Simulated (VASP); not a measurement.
A run of VASP 6.6.1 is set up as follows.

Contents of POSCAR:

```
GaAs
1.0
    0.0223272578      2.8235503888      2.8012231310
    2.8235503888      0.0223272578      2.8012231310
    2.8458776466      2.8458776466      0.0000000000
Ga As
1 1
Direct
    0.0011708937      0.0011708937     -0.0011708937
    0.2488291063      0.2488291063      0.2511708937
```

File INCAR.step1:

```
SYSTEM = GaAs
ALGO = Normal
EDIFF = 1E-8
ENCUT = 500
GGA = PS
ISMEAR = 0
LASPH = .True.
LCHARG = .False.
LREAL = .False.
LWAVE = .True.
NELM = 60
PREC = Accurate
SIGMA = 0.01
```

INCAR.step2

```
SYSTEM = GaAs
ALGO = Exact
EDIFF = 1E-8
ENCUT = 500
GGA = PS
ISMEAR = 0
ISTART = 1
LASPH = .True.
LCHARG = .False.
LOPTICS = .True.
LREAL = .False.
LWAVE = .True.
NBANDS = 253
NELM = 1
PREC = Accurate
SIGMA = 0.01
```

Contents of INCAR.step3:

```
SYSTEM = GaAs
ALGO = EVGW0
EDIFF = 1E-8
ENCUT = 500
ENCUTGW = 180.0
GGA = PS
ISMEAR = 0
ISTART = 1
LASPH = .True.
LCHARG = .False.
LREAL = .False.
LWAVE = .False.
NBANDS = 253
NBANDSGW = 17
NELMGW = 1
NOMEGA = 96
OMEGAMAX = 20
PREC = Accurate
PRECFOCK = Fast
SIGMA = 0.01
```

Contents of KPOINTS:

```
k-points
0
Gamma
  4 4 4
  0 0 0
```

Potentials or basis: VASP PAW PBE potentials, release 64 (Ga_d_GW, As_GW).

The run is started by

```console
$ cat potpaw_PBE.64/Ga_d_GW/POTCAR potpaw_PBE.64/As_GW/POTCAR > POTCAR
$ cp INCAR.step1 INCAR
$ mpirun -np 1 vasp_std > vasp.out
$ cp INCAR.step2 INCAR
$ mpirun -np 1 vasp_std > vasp.out
$ cp INCAR.step3 INCAR
$ mpirun -np 1 vasp_std > vasp.out
```

Problem. Predict the quasiparticle gap.

Solution. 1.38 eV.

Problem. What does it give for the least direct quasiparticle gap?

Solution. 1.38 eV.

Problem. What does it give for the least direct gap of the starting levels on the mesh?

Solution. 0.46 eV.

Caveat: the k points lie up to 0.49 Å⁻¹ apart; bands, screening cutoff and mesh are small and nothing is extrapolated, so the quasiparticle values aren't converged.

Timing: the VASP run behind this (2 atoms in its input) took 11 min of wall time on one MPI rank of Intel Xeon Platinum 8559C (Emerald Rapids). The host was shared, so the time is rough.
